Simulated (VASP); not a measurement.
# SiC20 in VASP: a series of runs

SiC20 is run at these levels: LDA; tasks: single point.

Program: VASP 6.6.1. These are calculated values, not measurements. Logs are shortened: lines on timing, memory, paths and dates and some standing lists are left out, and cuts for length are marked.

## (1) The cell of the first run

The cell holds a slab with vacuum, 21 atoms: a = 4.889 Å, b = 6.732 Å, c = 19.878 Å, α = 90.00°, β = 90.00°, γ = 90.00°.

## (2) Single point, LDA

INCAR

```
PREC = Accurate
ENCUT = 520
EDIFF = 1E-6
ISMEAR = 0
SIGMA = 0.1
LREAL = Auto
LASPH = T
NELM = 80
ALGO = Normal
ISIF = 2
LWAVE = F
LCHARG = F
LDIPOL = T
IDIPOL = 3
DIPOL = 0.5 0.5 0.323
NBANDS = 58
```

KPOINTS

```
regular mesh
0
Gamma
  6 4 1
```

POSCAR

```
SiC20
1.0
    4.8886397374      0.0000000000      0.0000000000
    0.0000000000      6.7320639185      0.0000000000
    0.0000000000      0.0000000000     19.8779297502
C Si
20 1
Direct
    0.1873445658      0.7499862731      0.2012281988
    0.6873445658      0.7499862731      0.2012281988
    0.3122616418      0.2500137269      0.2189744258
    0.8122616418      0.2500137269      0.2189744258
    0.0622461176      0.2500137269      0.2544882356
    0.5622461176      0.2500137269      0.2544882356
    0.1871631936      0.7499862731      0.2722344626
    0.6871631936      0.7499862731      0.2722344626
    0.4371476695      0.7499862731      0.3077482725
    0.9371476696      0.7499862731      0.3077482725
    0.0327331600      0.2593588811      0.3267972099
    0.5327331600      0.2593588811      0.3267972099
    0.2778387656      0.2880713332      0.3614247234
    0.7778387656      0.2880713332      0.3614247234
    0.4611295625      0.6809589459      0.3746072660
    0.9611295625      0.6809589459      0.3746072660
    0.2151187046      0.6005973959      0.3990088605
    0.7151187046      0.6005973959      0.3990088605
    0.2458331930      0.4038298762      0.4214689284
    0.7458331930      0.4038298762      0.4214689284
    0.2458331930      0.4038298762      0.5099065263
```

Potentials or basis: VASP PAW LDA potentials, release 64 (C, Si).

Command:

```
$ cat potpaw_LDA.64/C/POTCAR potpaw_LDA.64/Si/POTCAR > POTCAR
$ mpirun -np 1 vasp_std > vasp.out
```

OUTCAR:

```text
PREC = Accurate
   ENCUT = 520
   EDIFF = 1E-6
   ISMEAR = 0
   LREAL = Auto
   LASPH = T
   NELM = 80
   ISIF = 2

 ion  position               nearest neighbor table
   1  0.187  0.750  0.201-   7 1.41
   2  0.687  0.750  0.201-   8 1.41
   3  0.312  0.250  0.219-   6 1.41   5 1.41
   4  0.812  0.250  0.219-   5 1.41   6 1.41
   5  0.062  0.250  0.254-   4 1.41   3 1.41  11 1.45
   6  0.562  0.250  0.254-   3 1.41   4 1.41  12 1.45
   7  0.187  0.750  0.272-   9 1.41   1 1.41  10 1.41
   8  0.687  0.750  0.272-  10 1.41   2 1.41   9 1.41
   9  0.437  0.750  0.308-   7 1.41   8 1.41  15 1.41
  10  0.937  0.750  0.308-   8 1.41   7 1.41  16 1.41
  11  0.033  0.259  0.327-  13 1.40  14 1.44   5 1.45
  12  0.533  0.259  0.327-  14 1.40  13 1.44   6 1.45
  13  0.278  0.288  0.361-  11 1.40  19 1.43  12 1.44
  14  0.778  0.288  0.361-  12 1.40  20 1.43  11 1.44
  15  0.461  0.681  0.375-  17 1.41   9 1.41  18 1.44
  16  0.961  0.681  0.375-  18 1.41  10 1.41  17 1.44
  17  0.215  0.601  0.399-  15 1.41  19 1.41  16 1.44  21 2.58
  18  0.715  0.601  0.399-  16 1.41  20 1.41  15 1.44
  19  0.246  0.404  0.421-  17 1.41  13 1.43  21 1.76
  20  0.746  0.404  0.421-  18 1.41  14 1.43
  21  0.246  0.404  0.510-  19 1.76  17 2.58

  LATTYP: Found a simple orthorhombic cell.
 ALAT       =     4.8886397374
 B/A-ratio  =     1.3770832543
 C/A-ratio  =     4.0661473985

  Lattice vectors:

 A1 = (   4.8886397374,   0.0000000000,   0.0000000000)
 A2 = (   0.0000000000,   6.7320639185,   0.0000000000)
 A3 = (   0.0000000000,   0.0000000000,  19.8779297502)

Analysis of symmetry for initial positions (statically):
=====================================================================
 Subroutine PRICEL returns:
 Original cell was already a primitive cell.

 Routine SETGRP: Setting up the symmetry group for a
 simple orthorhombic supercell.

 Subroutine GETGRP returns: Found  1 space group operations
 (whereof  1 operations were pure point group operations)
 out of a pool of  8 trial point group operations.

The static configuration has the point symmetry C_1 .

Analysis of symmetry for dynamics (positions and initial velocities):
=====================================================================
 Subroutine PRICEL returns:
 Original cell was already a primitive cell.

 Routine SETGRP: Setting up the symmetry group for a
 simple orthorhombic supercell.

 Subroutine GETGRP returns: Found  1 space group operations
 (whereof  1 operations were pure point group operations)
 out of a pool of  8 trial point group operations.

The dynamic configuration has the point symmetry C_1 .

 Subroutine INISYM returns: Found  1 space group operations
 (whereof  1 operations are pure point group operations),
 and found     1 'primitive' translations

----------------------------------------------------------------------------------------

                                     Primitive cell

  volume of cell :     654.1953

  direct lattice vectors                    reciprocal lattice vectors
     4.888639737  0.000000000  0.000000000     0.204555879  0.000000000  0.000000000
     0.000000000  6.732063918  0.000000000     0.000000000  0.148542856  0.000000000
     0.000000000  0.000000000 19.877929750     0.000000000  0.000000000  0.050307050

  length of vectors
     4.888639737  6.732063918 19.877929750     0.204555879  0.148542856  0.050307050

  position of ions in fractional coordinates (direct lattice)
     0.187344566  0.749986273  0.201228199
     0.687344566  0.749986273  0.201228199
     0.312261642  0.250013727  0.218974426
     0.812261642  0.250013727  0.218974426
     0.062246118  0.250013727  0.254488236
     0.562246118  0.250013727  0.254488236
[... 13 lines left out ...]
     0.745833193  0.403829876  0.421468928
     0.245833193  0.403829876  0.509906526

  ion indices of the primitive-cell ions
   primitive index   ion index
                 1           1
                 2           2
                 3           3
                 4           4
                 5           5
                 6           6
[... 13 lines left out ...]
                20          20
                21          21

----------------------------------------------------------------------------------------

 KPOINTS: regular mesh

Automatic generation of k-mesh.
 Grid dimensions read from file:
 generate k-points for:    6    4    1

 Generating k-lattice:

  Cartesian coordinates                     Fractional coordinates (reciprocal lattice)
     0.034092647  0.000000000  0.000000000     0.166666667  0.000000000  0.000000000
     0.000000000  0.037135714  0.000000000     0.000000000  0.250000000  0.000000000
     0.000000000  0.000000000  0.050307050     0.000000000  0.000000000  1.000000000

  Length of vectors
     0.034092647  0.037135714  0.050307050

  Shift w.r.t. Gamma in fractional coordinates (k-lattice)
     0.000000000  0.000000000  0.000000000

 Subroutine IBZKPT returns following result:
 ===========================================

 Found     14 irreducible k-points:

 Following reciprocal coordinates:
            Coordinates               Weight
  0.000000  0.000000  0.000000      1.000000
  0.166667  0.000000  0.000000      2.000000
  0.333333  0.000000  0.000000      2.000000
  0.500000  0.000000  0.000000      1.000000
  0.000000  0.250000  0.000000      2.000000
  0.166667  0.250000  0.000000      2.000000
  0.166667 -0.250000  0.000000      2.000000
  0.333333  0.250000  0.000000      2.000000
  0.333333 -0.250000  0.000000      2.000000
  0.500000  0.250000  0.000000      2.000000
  0.000000  0.500000  0.000000      1.000000
  0.166667  0.500000  0.000000      2.000000
  0.333333  0.500000  0.000000      2.000000
  0.500000  0.500000  0.000000      1.000000
   k-points           NKPTS =     14   k-points in BZ     NKDIM =     14   number of bands    NBANDS=     58
   number of dos      NEDOS =    301   number of ions     NIONS =     21
   total plane-waves  NPLWV = 270000
   dimension x,y,z NGX =    36 NGY =   50 NGZ =  150
   dimension x,y,z NGXF=    72 NGYF=  100 NGZF=  300
   ions per type =              20   1
   NGX,Y,Z   is equivalent  to a cutoff of  12.24, 12.35, 12.55 a.u.
   NGXF,Y,Z  is equivalent  to a cutoff of  24.48, 24.69, 25.09 a.u.
 SYSTEM =  unknown system
   PREC   = accura    normal or accurate (medium, high low for compatibility)
   ISTART =      0    job   : 0-new  1-cont  2-samecut
   ICHARG =      2    charge: 1-file 2-atom 10-const
   ISPIN  =      1    spin polarized calculation?
   LNONCOLLINEAR =      F non collinear calculations
   LSORBIT =      F    spin-orbit coupling
   LASPH  =      T    aspherical Exc in radial PAW
   ENCUT  =  520.0 eV  38.22 Ry    6.18 a.u.   9.09 12.52 36.96*2*pi/ulx,y,z
   NELM   =     80;   NELMIN=  2; NELMDL= -5     # of ELM steps
   EDIFF  = 0.1E-05   stopping-criterion for ELM
   LREAL  =      T    real-space projection
   EDIFFG = 0.1E-04   stopping-criterion for IOM
   NSW    =      0    number of steps for IOM
   IBRION =     -1    ionic relax: 0-MD 1-quasi-New 2-CG
   NFREE  =      0    steps in history (QN), initial steepest desc. (CG)
   ISIF   =      2    stress and relaxation
   ISYM   =      2    0-nonsym 1-usesym 2-fastsym
   POTIM  = 0.5000    time-step for ionic-motion
   TEBEG  =    0.0;   TEEND  =   0.0 temperature during run
   PSTRESS=    0.0 pullay stress
   NELECT =      84.0000    total number of electrons
   NUPDOWN=      -1.0000    fix difference up-down
   EMIN   =  10.00;   EMAX   =-10.00  energy-range for DOS
   EFERMI =   0.00;   METHOD = LEGACY
   ISMEAR =     0;   SIGMA  =   0.10  broadening in eV -4-tet -1-fermi 0-gaus
   EFERMI_NEDOS =   21; number of points for ismear=-14 and -15
   IALGO  =     38    algorithm
   IMIX   =      4    mixing-type and parameters
     AMIX     =   0.40;   BMIX     =  1.00
     AMIX_MAG =   1.60;   BMIX_MAG =  1.00
  volume/ion in A,a.u.               =      31.15       210.23
  Fermi-wavevector in a.u.,A,eV,Ry     =   0.825909  1.560741  9.280880  0.682125
  Thomas-Fermi vector in A             =   1.937849
   LORBIT       =      0    0 simple, 1 ext, 2 COOP (PROOUT), +10 PAW based schemes
   GGA     = CA    functional components
   LHFCALC =     F    Hartree Fock is set to
   AEXX    =    0.0000 exact exchange contribution
   IVDW    =     0    specifies the selected vdW correction
   LEPSILON=     F    determine dielectric tensor
   LRPA    =     F    only Hartree local field effects (RPA)
 non-spin polarized calculation
 Gauss-broadening in eV      SIGMA  =   0.10
  energy-cutoff  :      520.00
  volume of cell :      654.20
 maximum number of plane-waves:     17652
   NGX = 19   NGY = 25   NGZ = 73

 dipolmoment           0.000000      0.000000      0.030393 electrons x Angstroem

 number of electron      83.9999998 magnetization

 dipolmoment           0.000000      0.000000     -0.626785 electrons x Angstroem

 Free energy of the ion-electron system (eV)
  ---------------------------------------------------
  ext. energy  EPLUGINS =         0.00000000
  ---------------------------------------------------
  free energy    TOTEN  =      -179.98412531 eV

  energy without entropy =     -179.92140818  energy(sigma->0) =     -179.95276675

 E-fermi :  -2.7957     XC(G=0):  -4.1631

 val. band max:       -2.8148347767   @ k =   0.5000   0.2500   0.0000
 cond. band min:      -2.7761542858   @ k =   0.5000   0.0000   0.0000
 fundamental gap:      0.0386804908
 Fermi energy:        -2.7957040797

 k-point     1 :       0.0000    0.0000    0.0000
  band No.  band energies     occupation
      1     -22.5538      2.00000
      2     -21.1612      2.00000
      3     -20.0714      2.00000
      4     -18.8881      2.00000
      5     -18.4425      2.00000
      6     -17.8008      2.00000
[... 46 lines left out ...]
     53       0.8206      0.00000
     54       1.1017      0.00000
[... 739 lines left out ...]
     53       0.9913      0.00000
     54       2.0398      0.00000
 [bands above 54 left out]

------------------------ aborting loop because EDIFF is reached ----------------------------------------

 vacuum level on the upper side and lower side of the slab       (xc-potential included)        -1.824         1.530

  FORCE on cell =-STRESS in cart. coord.  units (eV):
  Direction    XX          YY          ZZ          XY          YZ          ZX
  --------------------------------------------------------------------------------------
  -------------------------------------------------------------------------------------
  Total       -8.9987207      4.8048512     -2.5654045      7.3139637     -0.6547532      1.6662265
  in kB      -22.0385969     11.7674702     -6.2828836     17.9124903     -1.6035437      4.0807237
  external PRESSURE =      -5.5180034 kB  Pullay stress =       0.0000000 kB

 VOLUME and BASIS-vectors are now :
 -----------------------------------------------------------------------------
  energy-cutoff  :      520.00
  volume of cell :      654.20
      direct lattice vectors                 reciprocal lattice vectors
     4.888639737  0.000000000  0.000000000     0.204555879  0.000000000  0.000000000
     0.000000000  6.732063918  0.000000000     0.000000000  0.148542856  0.000000000
     0.000000000  0.000000000 19.877929750     0.000000000  0.000000000  0.050307050

 POSITION                                       TOTAL-FORCE (eV/Angst)
 -----------------------------------------------------------------------------------
      0.91586      5.04896      4.00000         0.062091     -0.016630      1.338469
      3.36018      5.04896      4.00000         0.132527     -0.088600      1.483468
      1.52653      1.68311      4.35276        -0.217410      0.116731      2.063574
      3.97085      1.68311      4.35276        -0.116115      0.075552      1.965315
      0.30430      1.68311      5.05870        -1.016395     -0.547312     -2.205502
      2.74862      1.68311      5.05870        -1.197990     -0.547445     -2.193409
[... 13 lines left out ...]
      3.64611      2.71861      8.37793         0.078414     -0.023543      1.295129
      1.20179      2.71861     10.13589        -0.180413      0.252592      0.013652
 -----------------------------------------------------------------------------------
    total drift:                               -0.024828      0.005832      0.050237

  FREE ENERGIE OF THE ION-ELECTRON SYSTEM (eV)
  ---------------------------------------------------
  free  energy   TOTEN  =      -179.9841253138 eV

  energy  without entropy=     -179.9214081792  energy(sigma->0) =     -179.95276675

 vacuum level on the upper side and lower side of the slab         1.318         4.764
```

It took 18 min on 1 thread of AMD EPYC 7R13, shared host; peak memory 0.63 GiB.

What came out:

- Free energy: -179.9841 eV
- Largest force: 2.558 eV/Å
- Band gap on the k mesh: zero (filled and empty bands touch)

Forces on the atoms (eV/Å):
```
C    0.062 -0.017  1.338
C    0.133 -0.089  1.483
C   -0.217  0.117  2.064
C   -0.116  0.076  1.965
C   -1.016 -0.547 -2.206
C   -1.198 -0.547 -2.193
C    0.155  0.958 -2.114
C    0.076  1.106 -2.297
C    1.215 -0.469  0.614
C    0.954 -0.545  0.858
C    0.378  0.242  0.239
C   -0.323  0.183  0.175
C    0.233 -0.775 -1.391
C    0.159 -0.308 -0.166
C    0.050 -0.190 -0.437
C   -0.079  0.019 -0.471
C   -0.393  2.199  0.409
C   -0.134  0.573 -0.205
C    0.166 -2.214  1.026
C    0.078 -0.024  1.295
Si  -0.180  0.253  0.014
```

Levels at points of the mesh, in eV from the Fermi level:
```
           k point  band 39  band 40  band 41  band 42  band 43  band 44  band 45  band 46
(0.00, 0.00, 0.00)    -1.22    -0.64    -0.51    -0.22     0.04     0.40     0.51     0.85
(0.50, 0.00, 0.00)    -1.77    -0.38    -0.31     0.02     0.09     0.40     1.05     1.25
(0.00, 0.50, 0.00)    -1.22    -0.67    -0.52    -0.37     0.07     0.24     0.51     0.84
(0.50, 0.50, 0.00)    -1.90    -0.35    -0.15    -0.04     0.08     0.44     1.14     1.25
```

## (3) Single point, LDA

INCAR

```
PREC = Accurate ; ENCUT = 520
EDIFF = 1E-7 ; ISMEAR = 0
SIGMA = 0.1 ; LREAL = Auto
LASPH = T ; NELM = 100
ALGO = Normal ; ISIF = 2
LWAVE = F ; LCHARG = F
LDIPOL = T ; IDIPOL = 3
DIPOL = 0.5 0.5 0.319 ; GGA = CA
NBANDS = 58
```

KPOINTS

```
Automatic mesh
0
Gamma
  6 4 1
```

POSCAR, as its differences from that of step 2:

```diff
@@ -28,2 +28,2 @@
     0.7458331930      0.4038298762      0.4214689284
-    0.2458331930      0.4038298762      0.5099065263
+    0.2458331930      0.9038298762      0.4248594691
```

Potentials or basis: VASP PAW LDA potentials, release 64 (C, Si).

Command:

```
$ cat potpaw_LDA.64/C/POTCAR potpaw_LDA.64/Si/POTCAR > POTCAR
$ mpirun -np 1 vasp_std > vasp.out
```

Wall time 19 min (1 thread of AMD EPYC 7R13, shared host); peak memory 0.64 GiB.

It converged, with:

| Item | Value |
| --- | --- |
| Free energy | -178.7186 eV |
| Largest force | 2.746 eV/Å |
| Band gap on the k mesh | zero (bands 42 and 43 overlap by 0.10 eV) |

Forces on the atoms (eV/Å):
```
C    0.119  0.002  1.574
C    0.093 -0.227  1.082
C   -0.170 -0.021  2.101
C   -0.240  0.016  2.105
C   -1.017 -0.319 -2.288
C   -1.061 -0.395 -2.263
C    0.090  0.907 -2.590
C    0.217  1.443 -1.772
C    1.107 -0.440 -0.165
C    0.752 -0.583 -0.113
C   -0.371  0.173  0.124
C    0.159  0.064  0.188
C    0.144 -0.566  0.054
C    0.181 -0.562 -0.434
C    0.288  0.551 -0.474
C    0.051  0.989 -0.168
C   -0.397 -0.149  1.927
C    0.262 -0.506  1.185
C    0.157 -0.647 -0.039
C   -0.167  0.633 -0.033
Si  -0.198 -0.364 -0.001
```

Levels at points of the mesh, in eV from the Fermi level:
| k point | band 39 | band 40 | band 41 | band 42 | band 43 | band 44 | band 45 | band 46 |
| --- | --- | --- | --- | --- | --- | --- | --- | --- |
| (0.00, 0.00, 0.00) | -1.26 | -0.75 | -0.39 | -0.30 | -0.07 | 0.31 | 0.47 | 0.85 |
| (0.50, 0.00, 0.00) | -1.61 | -0.52 | -0.17 | 0.02 | 0.22 | 0.59 | 1.11 | 1.46 |
| (0.00, 0.50, 0.00) | -1.26 | -0.71 | -0.49 | -0.33 | 0.04 | 0.20 | 0.48 | 0.76 |
| (0.50, 0.50, 0.00) | -1.51 | -0.44 | -0.10 | -0.04 | 0.26 | 0.83 | 1.11 | 1.44 |

## (4) Single point, LDA

INCAR

```
ALGO = Normal
DIPOL = 0.5 0.5 0.322
EDIFF = 1E-7
ENCUT = 520
GGA = CA
IDIPOL = 3
ISIF = 2
ISMEAR = 0
LASPH = T
LCHARG = F
LDIPOL = T
LREAL = Auto
LWAVE = F
NBANDS = 58
NELM = 60
PREC = Accurate
SIGMA = 0.1
```

KPOINTS

```
k-points
0
Gamma
  6 4 1
```

POSCAR, as its differences from that of step 3:

```diff
@@ -28,2 +28,2 @@
     0.7458331930      0.4038298762      0.4214689284
-    0.2458331930      0.9038298762      0.4248594691
+    0.4958331930      0.4038298762      0.4944136692
```

Command:

```
$ cat potpaw_LDA.64/C/POTCAR potpaw_LDA.64/Si/POTCAR > POTCAR
$ mpirun -np 1 vasp_std > vasp.out
```

It took 17 min on 1 thread of AMD EPYC 7R13, shared host; peak memory 0.64 GiB.

It converged, with:

| Item | Value |
| --- | --- |
| Free energy | -181.2773 eV |
| Largest force | 3.474 eV/Å |
| Band gap on the k mesh | zero (bands 42 and 43 overlap by 0.15 eV) |

Forces on the atoms (eV/Å):
```
C    0.116 -0.069  1.288
C    0.076 -0.021  1.200
C    0.055  0.028  2.013
C   -0.212  0.086  2.009
C   -1.190 -0.502 -2.487
C   -1.229 -0.564 -2.080
C    0.118  1.098 -2.021
C    0.091  1.060 -1.945
C    1.087 -0.385  0.460
C    1.065 -0.405  0.394
C    0.094  0.436  0.243
C    0.197  0.116  0.405
C   -0.270 -0.465 -1.350
C    0.432 -0.400 -1.340
C   -0.209 -0.265 -0.328
C    0.123 -0.218 -0.319
C   -0.922  1.815 -1.105
C    0.163  2.014 -0.663
C   -0.600 -0.886  2.839
C    0.703 -1.983  2.764
Si   0.313 -0.489  0.024
```

Levels at points of the mesh, in eV from the Fermi level:
| k point | band 38 | band 39 | band 40 | band 41 | band 42 | band 43 | band 44 | band 45 | band 46 | band 47 |
| --- | --- | --- | --- | --- | --- | --- | --- | --- | --- | --- |
| (0.00, 0.00, 0.00) | -1.28 | -1.18 | -0.69 | -0.55 | -0.17 | -0.02 | 0.38 | 0.65 | 1.17 | 1.37 |
| (0.50, 0.00, 0.00) | -1.66 | -1.52 | -0.67 | -0.14 | 0.10 | 0.19 | 0.57 | 0.88 | 1.90 | 1.96 |
| (0.00, 0.50, 0.00) | -1.25 | -1.06 | -0.77 | -0.51 | -0.36 | -0.05 | 0.48 | 0.53 | 1.13 | 1.34 |
| (0.50, 0.50, 0.00) | -1.84 | -1.59 | -0.65 | -0.11 | 0.03 | 0.28 | 0.70 | 0.90 | 1.84 | 1.92 |

## (5) The runs side by side

```tsv
cell	gap on the mesh (eV)	largest force (eV/Å)
as given, atomic positions A	none	2.56
as given, atomic positions B	none	2.75
as given, atomic positions C	none	3.47
```

Alike in all rows: task single point; level LDA; potentials or basis VASP PAW LDA potentials, release 64 (C, Si); no spin polarisation; k mesh 6 × 4 × 1; cutoff (eV) 520; smearing gaussian 0.1 eV.

Absolute energies hang on the potentials; compare differences alone.

The gap in the log of VASP goes by the Fermi energy; the results here count the filled bands.